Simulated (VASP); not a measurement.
# Mg (a cell with a defect) in VASP: notebook, part 2 of 2

VASP 6.6.1. Earlier steps stand in the parts before.

**4. Single point, r2SCAN**

The input, POSCAR:

```
Mg
1.0
    6.4200000000      0.0000000000      0.0000000000
   -4.8150000000      8.3398250000      0.0000000000
    0.0000000000      0.0000000000      5.2130400000
Mg
13
Direct
   -0.0029681686      0.0847859517     -0.0389791753
    0.2976048635      0.1835769935      0.4735049031
   -0.0070156342      0.4388701202     -0.1622277980
    0.3105497947      0.5999646276      0.3993639028
   -0.1371140073      0.6178666819      0.2151527707
    0.0378171444      0.7842130980      0.7273107438
    0.2122334429     -0.0744260221      0.2325130826
    0.7945086244      0.2621278024      0.3601545355
    0.3565041066      0.3656191827      0.0793970505
    0.5478951402      0.4443378608      0.6723524086
    0.5161060468      0.8056284155     -0.0787640225
    0.7873832067      0.9684735591      0.4516558476
    0.5706070292      0.1460222487      0.8273291592
```

The input, INCAR.step1:

```
PREC = Accurate ; ENCUT = 520
ISMEAR = -1 ; SIGMA = 0.1
LREAL = False ; LASPH = True
NELM = 100 ; NBANDS = 25
GGA = PE ; ALGO = Normal
EDIFF = 1E-4 ; LWAVE = True
LCHARG = False
```

The input, INCAR.step2:

```
PREC = Accurate ; ENCUT = 520
EDIFF = 1E-6 ; ISMEAR = -1
SIGMA = 0.1 ; LREAL = False
LASPH = True ; NELM = 100
ALGO = Normal ; ISIF = 2
LWAVE = False ; LCHARG = False
METAGGA = R2SCAN ; LMIXTAU = True
NBANDS = 25 ; ISTART = 1
```

The input, KPOINTS:

```
regular mesh
0
Gamma
  2 2 2
```

Potentials or basis: VASP PAW PBE potentials, release 64 (Mg).

Launch:

```sh
$ cat potpaw_PBE.64/Mg/POTCAR > POTCAR
$ cp INCAR.step1 INCAR
$ mpirun -np 1 vasp_std > vasp.out
$ cp INCAR.step2 INCAR
$ mpirun -np 1 vasp_std > vasp.out
```

OUTCAR:

```text
PREC = Accurate
   ENCUT = 520
   EDIFF = 1E-6
   ISMEAR = -1
   LREAL = False
   LASPH = True
   NELM = 100
   ISIF = 2
   METAGGA = R2SCAN
   ISTART = 1

 ion  position               nearest neighbor table
   1  0.997  0.085  0.961-   9 2.60  12 2.85   7 2.89  11 2.92  12 2.93   2 3.04   2 3.15  13 3.15
                             6 3.27   8 3.34   3 3.48  13 3.50
   2  0.298  0.184  0.474-  10 2.43   7 2.59   9 2.60  13 2.69  12 2.87   8 2.95   1 3.04   1 3.15
                             9 3.54   6 3.59
   3  0.993  0.439  0.838-  13 2.77   8 2.92   4 2.94   5 3.00  10 3.01   9 3.03   8 3.13   6 3.24
                             4 3.46  11 3.48   1 3.48  10 3.64
   4  0.311  0.600  0.399-   3 2.94   9 2.94  10 2.98  11 3.04   5 3.12  11 3.23   8 3.29  12 3.34
                             3 3.46   6 3.50   5 3.59   7 3.60
   5  0.863  0.618  0.215-   7 2.68   6 2.91   3 3.00   9 3.01   6 3.03  10 3.03   4 3.12   8 3.32
                            10 3.39   4 3.59
   6  0.038  0.784  0.727-   7 2.87   5 2.91   7 2.92   5 3.03  11 3.14  10 3.22   3 3.24  12 3.26
                             1 3.27  13 3.49   4 3.50   2 3.59  11 3.60
   7  0.212  0.926  0.233-   2 2.59   5 2.68   6 2.87   1 2.89   6 2.92  13 3.06  11 3.17  12 3.17
                             8 3.58   4 3.60
   8  0.795  0.262  0.360-  13 2.76  12 2.85   3 2.92   2 2.95  13 3.07   3 3.13   4 3.29   5 3.32
                            10 3.32   1 3.34   9 3.54   7 3.58
   9  0.357  0.366  0.079-  10 2.38   2 2.60   1 2.60   4 2.94   5 3.01   3 3.03  10 3.27  13 3.32
                             2 3.54   8 3.54
  10  0.548  0.444  0.672-   9 2.38   2 2.43   4 2.98   3 3.01   5 3.03  13 3.06   6 3.22   9 3.27
                             8 3.32   5 3.39   3 3.64
  11  0.516  0.806  0.921-   1 2.92  12 2.96   4 3.04   6 3.14  13 3.16   7 3.17  12 3.23   4 3.23
                             3 3.48   6 3.60
  12  0.787  0.968  0.452-   8 2.85   1 2.85   2 2.87   1 2.93  11 2.96   7 3.17  11 3.23   6 3.26
                            13 3.33   4 3.34
  13  0.571  0.146  0.827-   2 2.69   8 2.76   3 2.77  10 3.06   7 3.06   8 3.07   1 3.15  11 3.16
                             9 3.32  12 3.33   6 3.49   1 3.50

  LATTYP: Found a simple monoclinic cell.
 ALAT       =     6.4200000000
 B/A-ratio  =     0.8120000000
 C/A-ratio  =     1.3228757108
[... 177 lines left out ...]
 number of electron      26.0000000 magnetization

 Free energy of the ion-electron system (eV)
  ---------------------------------------------------
  ext. energy  EPLUGINS =         0.00000000
  ---------------------------------------------------
  free energy    TOTEN  =       -49.90958371 eV

  energy without entropy =      -49.79241183  energy(sigma->0) =      -49.85099777

 E-fermi :   2.8813     XC(G=0):  -9.2413

 val. band max:        2.8487211653   @ k =   0.0000   0.0000   0.0000
 cond. band min:       2.9169455337   @ k =   0.0000   0.0000   0.0000
 fundamental gap:      0.0682243684
 Fermi energy:         2.8812626771

 k-point     1 :       0.0000    0.0000    0.0000
  band No.  band energies     occupation
      1      -4.7892      2.00000
      2      -2.5009      2.00000
      3      -2.4081      2.00000
      4      -0.8555      2.00000
      5      -0.8042      2.00000
      6       0.3153      2.00000
[... 213 lines left out ...]
     24       6.4005      0.00000
     25       7.2413      0.00000

------------------------ aborting loop because EDIFF is reached ----------------------------------------

  FORCE on cell =-STRESS in cart. coord.  units (eV):
  Direction    XX          YY          ZZ          XY          YZ          ZX
  --------------------------------------------------------------------------------------
  -------------------------------------------------------------------------------------
  Total       -2.1832796     13.5117908     21.4598521      4.9121716     -1.4067167     -0.4107506
  in kB      -12.5324771     77.5604770    123.1839948     28.1968821     -8.0748451     -2.3577935
  external PRESSURE =      62.7373315 kB  Pullay stress =       0.0000000 kB

 VOLUME and BASIS-vectors are now :
 -----------------------------------------------------------------------------
  energy-cutoff  :      520.00
  volume of cell :      279.11
      direct lattice vectors                 reciprocal lattice vectors
     6.420000000  0.000000000  0.000000000     0.155763240  0.089929945  0.000000000
    -4.815000000  8.339825000  0.000000000     0.000000000  0.119906593  0.000000000
     0.000000000  0.000000000  5.213040000     0.000000000  0.000000000  0.191826650

 POSITION                                       TOTAL-FORCE (eV/Angst)
 -----------------------------------------------------------------------------------
      5.99270      0.70710      5.00984        -0.325796     -0.348200     -0.592750
      1.02670      1.53100      2.46840        -1.110314     -1.076866      0.109834
      4.26180      3.66010      4.36734         0.576561      0.624130      0.338688
     -0.89510      5.00360      2.08190        -0.138099      0.512598     -0.072073
      2.56470      5.15290      1.12160        -0.645206     -0.785444      0.160843
     -3.53320      6.54020      3.79150        -0.141246      0.156442     -0.200265
     -3.09410      7.71913      1.21210         1.235287     -0.046844     -0.267152
      3.83860      2.18610      1.87750         0.249398      0.684168     -0.948472
      0.52830      3.04920      0.41390        -0.312667      0.676626      1.631753
      1.37800      3.70570      3.50500         1.038744      2.563663     -1.260935
     -0.56570      6.71880      4.80244         0.068105     -0.722733      0.133789
      0.39180      8.07690      2.35450        -0.370805     -1.135963     -0.079135
      2.96020      1.21780      4.31290        -0.123961     -1.101577      1.045873
 -----------------------------------------------------------------------------------
    total drift:                               -0.000169     -0.000310      0.000257

  FREE ENERGIE OF THE ION-ELECTRON SYSTEM (eV)
  ---------------------------------------------------
  free  energy   TOTEN  =       -49.9095837142 eV

  energy  without entropy=      -49.7924118303  energy(sigma->0) =      -49.85099777
```

OUTCAR.step1:

```text
PREC = Accurate
   ENCUT = 520
   ISMEAR = -1
   LREAL = False
   LASPH = True
   NELM = 100
[... 484 lines left out ...]
     -0.56570      6.71880      4.80244         0.050837     -0.651362      0.126737
      0.39180      8.07690      2.35450        -0.357149     -1.050659     -0.066965
      2.96020      1.21780      4.31290        -0.071667     -1.052540      0.991882
 -----------------------------------------------------------------------------------
    total drift:                               -0.000002     -0.000367     -0.000055

  FREE ENERGIE OF THE ION-ELECTRON SYSTEM (eV)
  ---------------------------------------------------
  free  energy   TOTEN  =       -15.8136316599 eV

  energy  without entropy=      -15.6905382248  energy(sigma->0) =      -15.75208494
```

OSZICAR.step1:

```text
N       E                     dE             d eps       ncg     rms          rms(c)
DAV:   1     0.278360647969E+02    0.27836E+02   -0.77265E+03   400   0.763E+02
DAV:   2    -0.144483798944E+02   -0.42284E+02   -0.39778E+02   473   0.901E+01
DAV:   3    -0.160829975660E+02   -0.16346E+01   -0.15989E+01   526   0.144E+01
DAV:   4    -0.161023098931E+02   -0.19312E-01   -0.19274E-01   464   0.168E+00
DAV:   5    -0.161025377676E+02   -0.22787E-03   -0.22785E-03   526   0.216E-01    0.261E+00
DAV:   6    -0.158728522540E+02    0.22969E+00   -0.38996E-01   475   0.195E+00    0.155E+00
DAV:   7    -0.158295398068E+02    0.43312E-01   -0.82168E-02   480   0.987E-01    0.753E-01
DAV:   8    -0.158143205649E+02    0.15219E-01   -0.96846E-03   471   0.411E-01    0.126E-01
DAV:   9    -0.158136798901E+02    0.64067E-03   -0.78337E-04   496   0.125E-01    0.327E-02
DAV:  10    -0.158136316599E+02    0.48230E-04   -0.12591E-04   278   0.385E-02
   1 F= -.15813632E+02 E0= -.15752085E+02  d E =-.123093E+00
```

It took 5.2 min on 1 thread of AMD EPYC 9755, shared host; peak memory 0.34 GiB.

What came out:

```
Free energy            : -49.9096 eV
Pressure               : 6.3 GPa
Largest force          : 3.040 eV/Å
Band gap on the k mesh : zero (bands 13 and 14 overlap by 2.63 eV)
```

Forces on the atoms (eV/Å):
```
Mg  -0.326 -0.348 -0.593
Mg  -1.110 -1.077  0.110
Mg   0.577  0.624  0.339
Mg  -0.138  0.513 -0.072
Mg  -0.645 -0.785  0.161
Mg  -0.141  0.156 -0.200
Mg   1.235 -0.047 -0.267
Mg   0.249  0.684 -0.948
Mg  -0.313  0.677  1.632
Mg   1.039  2.564 -1.261
Mg   0.068 -0.723  0.134
Mg  -0.371 -1.136 -0.079
Mg  -0.124 -1.102  1.046
```

Stress tensor (GPa, compression positive):
```
-1.25  2.82 -0.24
 2.82  7.76 -0.81
-0.24 -0.81 12.32
```

Levels at points of the mesh, in eV from the Fermi level:
| k point | band 8 | band 9 | band 10 | band 11 | band 12 | band 13 | band 14 | band 15 | band 16 | band 17 |
| --- | --- | --- | --- | --- | --- | --- | --- | --- | --- | --- |
| (0.00, 0.00, 0.00) | -2.00 | -1.93 | -0.38 | -0.34 | -0.03 | 0.04 | 0.15 | 0.24 | 1.17 | 1.48 |
| (0.50, 0.00, 0.00) | -1.06 | -0.99 | -0.83 | -0.75 | -0.60 | -0.33 | 0.04 | 0.49 | 0.55 | 0.75 |
| (0.00, 0.50, 0.00) | -2.29 | -1.77 | -1.56 | -1.25 | -1.02 | -0.43 | -0.34 | 1.48 | 1.56 | 1.86 |
| (0.50, 0.50, 0.00) | -1.28 | -1.02 | -0.39 | 0.04 | 0.32 | 0.56 | 0.63 | 0.92 | 0.94 | 1.09 |
| (0.00, 0.00, 0.50) | -2.37 | -2.23 | -2.15 | -1.40 | -1.26 | -0.87 | -0.65 | 0.87 | 0.94 | 1.02 |
| (0.50, 0.00, 0.50) | -4.07 | -1.38 | -1.28 | -0.89 | -0.76 | 0.38 | 0.59 | 0.69 | 1.03 | 2.04 |
| (0.00, 0.50, 0.50) | -2.19 | -1.57 | -1.46 | -1.27 | -1.15 | -0.94 | -0.91 | -0.83 | -0.61 | 0.94 |
| (0.50, 0.50, 0.50) | -3.26 | -2.46 | -2.34 | -2.26 | -2.23 | 1.71 | 1.92 | 2.12 | 2.24 | 2.39 |

Caveat: the k points lie up to 0.60 Å⁻¹ apart, too coarse for converged energies and pressures of a metal; the atoms stand as in a frame of molecular dynamics; the PAW data sets were made with another functional, which shifts forces and pressure a little.

**5. Single point, r2SCAN**

The input, POSCAR:

```
Mg
1.0
    6.4200000000      0.0000000000      0.0000000000
   -4.8150000000      8.3398250000      0.0000000000
    0.0000000000      0.0000000000      5.2130400000
Mg
13
Direct
   -0.0632189646      0.0452407574      0.0549583353
    0.1368885379      0.1882293693      0.5538802695
   -0.0282462469      0.4246851703     -0.1401293679
    0.2001212666      0.5974825611      0.3962371284
   -0.1227121923      0.6777959969      0.1531352148
    0.1477403242      0.8552217822      0.6982490063
    0.3894467659     -0.0210076351      0.2538442061
    0.7981013394      0.2793583798      0.3303254915
    0.3466919215      0.3640004437      0.1097632092
    0.6207701852      0.4929479935      0.6069587036
    0.5056465346      0.7106024407     -0.1025505271
    0.7629169681      0.8593825410      0.4440403296
    0.5899651498      0.1531207190      0.7999746789
```

The input, INCAR.step1:

```
SYSTEM = Mg
ALGO     = Normal         ! electronic algorithm
EDIFF    = 1E-4           ! SCF threshold, eV
ENCUT    = 520            ! plane-wave cutoff, eV
GGA      = PE             ! functional
ISMEAR   = -1             ! smearing method
LASPH    = .True.         ! aspherical terms in the spheres
LCHARG   = .False.        ! write CHGCAR
LREAL    = .False.        ! projectors in reciprocal space
LWAVE    = .True.         ! write WAVECAR
NBANDS   = 25             ! bands
NELM     = 80             ! most SCF steps
PREC     = Accurate       ! precision mode
SIGMA    = 0.1            ! smearing width, eV
```

The input, INCAR.step2:

```
SYSTEM = Mg
ALGO     = Normal         ! electronic algorithm
EDIFF    = 1E-6           ! SCF threshold, eV
ENCUT    = 520            ! plane-wave cutoff, eV
ISIF     = 2              ! what is computed and relaxed
ISMEAR   = -1             ! smearing method
ISTART   = 1            
LASPH    = .True.         ! aspherical terms in the spheres
LCHARG   = .True.         ! write CHGCAR
LELF     = .True.         ! ELF
LMIXTAU  = .True.       
LREAL    = .False.        ! projectors in reciprocal space
LVHAR    = .True.       
LWAVE    = .False.        ! write WAVECAR
METAGGA  = R2SCAN         ! meta-GGA
NBANDS   = 25             ! bands
NELM     = 80             ! most SCF steps
PREC     = Accurate       ! precision mode
SIGMA    = 0.1            ! smearing width, eV
```

The input, KPOINTS:

```
k-points
0
Gamma
  2 2 2
  0 0 0
```

Launch:

```sh
$ cat potpaw_PBE.64/Mg/POTCAR > POTCAR
$ cp INCAR.step1 INCAR
$ mpirun -np 1 vasp_std > vasp.out
$ cp INCAR.step2 INCAR
$ mpirun -np 1 vasp_std > vasp.out
```

Wall time 5.6 min (1 thread of AMD EPYC 9755, shared host); peak memory 0.35 GiB.

The run converged. Its results:

- Free energy: -51.3066 eV
- Pressure: 5.0 GPa
- Largest force: 1.594 eV/Å
- Band gap on the k mesh: zero (bands 13 and 14 overlap by 2.84 eV)

Forces in eV/Å, atoms in the order of the input:
```
Mg   0.030  0.135 -1.366
Mg   0.323  0.042  0.836
Mg   0.849  1.303  0.096
Mg   0.787  0.292 -0.045
Mg   0.396 -0.454 -0.663
Mg  -0.085 -0.689  0.797
Mg  -0.138 -0.517 -0.388
Mg  -0.160  0.275 -0.161
Mg   0.501  0.404 -0.521
Mg   0.040  0.228  0.141
Mg  -0.702  0.300  0.471
Mg  -1.182 -0.351  1.011
Mg  -0.659 -0.969 -0.208
```

Stress tensor (GPa, compression positive):
```
-1.57  3.65  0.04
 3.65  4.82 -3.19
 0.04 -3.19 11.68
```

Levels at points of the mesh, in eV from the Fermi level:
```csv
k point,band 10,band 11,band 12,band 13,band 14,band 15
"(0.00, 0.00, 0.00)",-0.52,-0.42,-0.06,0.05,0.07,0.15
"(0.50, 0.00, 0.00)",-0.79,-0.73,-0.69,-0.63,0.16,0.27
"(0.00, 0.50, 0.00)",-1.45,-1.37,-1.37,-0.52,-0.49,1.52
"(0.50, 0.50, 0.00)",-0.49,0.16,0.35,0.39,0.49,0.79
"(0.00, 0.00, 0.50)",-2.04,-1.62,-1.30,-1.16,-0.66,0.65
"(0.50, 0.00, 0.50)",-1.26,-1.09,-0.48,0.28,0.59,0.64
"(0.00, 0.50, 0.50)",-1.52,-1.36,-1.16,-1.07,-1.04,-0.88
"(0.50, 0.50, 0.50)",-2.49,-2.36,-2.21,1.80,1.98,2.15
```

Caveat: the k points lie up to 0.60 Å⁻¹ apart, too coarse for converged energies and pressures of a metal; the atoms stand as in a frame of molecular dynamics; the PAW data sets were made with another functional, which shifts forces and pressure a little.

**6. The runs side by side**

```csv
cell,gap on the mesh (eV),pressure (GPa),largest force (eV/Å)
"as given, atomic positions A",none,3.9,0.04
"as given, atomic positions B",none,6.4,1.70
"as given, atomic positions C",none,6.3,3.04
"as given, atomic positions D",none,5.0,1.59
```

Alike in all rows: task single point; level r2SCAN; potentials or basis VASP PAW PBE potentials, release 64 (Mg); no spin polarisation; k mesh 2 × 2 × 2; cutoff (eV) 520; smearing fermi-dirac 0.1 eV.

Caveats: all runs use coarse meshes; the PAW data sets were made with another functional, which shifts forces and pressure a little; the atoms stand as in a frame of molecular dynamics (at least some runs).

Total energies depend on the potentials used, so only differences within one code and one set of settings carry meaning.

The gap in the log of VASP goes by the Fermi energy; the results here count the filled bands.